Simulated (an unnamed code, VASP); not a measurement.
Os: VASP beside the unnamed code

File INCAR:

```
  PREC = Accurate
  ENCUT = 600
  EDIFF = 1E-7
  ISMEAR = 0
  SIGMA = 0.1
  LREAL = False
  LASPH = True
  NELM = 100
  ALGO = Normal
  ISIF = 3
  LWAVE = False
  LCHARG = False
  GGA = PS
  IBRION = 2
  NSW = 90
  EDIFFG = -0.04
```

The input KPOINTS:

```
Automatic mesh
0
Gamma
  9 9 9
```

File POSCAR:

```
Os
1.0
    1.4327910480      0.8272222972      6.9245892307
   -1.4327910480      0.8272222972      6.9245892307
    0.0000000000     -1.6544445945      6.9245892307
Os
3
Direct
    0.0000000000      0.0000000000      0.0000000000
    0.2222200000      0.2222200000      0.2222200000
    0.7777800000      0.7777800000      0.7777800000
```

Input for the unnamed code:

```yaml
crystal:
  lattice:
    - [1.432791048, 0.8272222972, 6.9245892307]
    - [-1.432791048, 0.8272222972, 6.9245892307]
    - [0.0, -1.6544445945, 6.9245892307]
  atoms:
    - { symbol: Os, position: [0.0, 0.0, 0.0] }
    - { symbol: Os, position: [0.22222, 0.22222, 0.22222] }
    - { symbol: Os, position: [0.77778, 0.77778, 0.77778] }
basis:
  ecutwfc: 420
kpoints:
  mp_grid: { grid: [9, 9, 9] }
hamiltonian:
  xc: pbesol
scf:
  occupations: { method: gaussian, width: 0.1 }
  lower_state_search: "off"
output:
  forces: true
  stress: true
  eigenvalues: true
relax:
  adjacent_minimum: "off"
  f_tol: 0.04
  max_steps: 70
  cell: { stress_tol: 0.4 }
```

Alike in both runs: task relaxation of cell and atoms; functional PBEsol; k mesh 9 × 9 × 9; occupations gaussian, width 0.1 eV; no spin polarisation.

```csv
,VASP,unnamed code
version,VASP 6.6.1,unnamed code
potentials or method,"VASP PAW PBE potentials, release 64 (Os), cutoff 600 eV","scalar-relativistic, plane waves, PAW"
valence electrons in the cell,24,48
```

|  | VASP | unnamed code | unnamed code less VASP |
| --- | --- | --- | --- |
| gap on the k mesh at the Fermi level, each at its own relaxed structure (eV) | none | none | - |
| relaxed volume (Å³/atom) | 13.95 | 13.92 | -0.031 |
| relaxed cell length with the largest relative difference (Å) | 6.689 | 6.685 | -0.0039 |

VASP's potentials were made for PBE, not for PBEsol. A gap of «none» marks a metal or a gap that the smearing closes. VASP's potentials hold 24 valence electrons a cell and the unnamed code's 48, so a difference there can come from the potentials and not from the codes.

Neither program's run includes spin-orbit coupling. Noted on VASP's run: the volume moved by over 15 %.
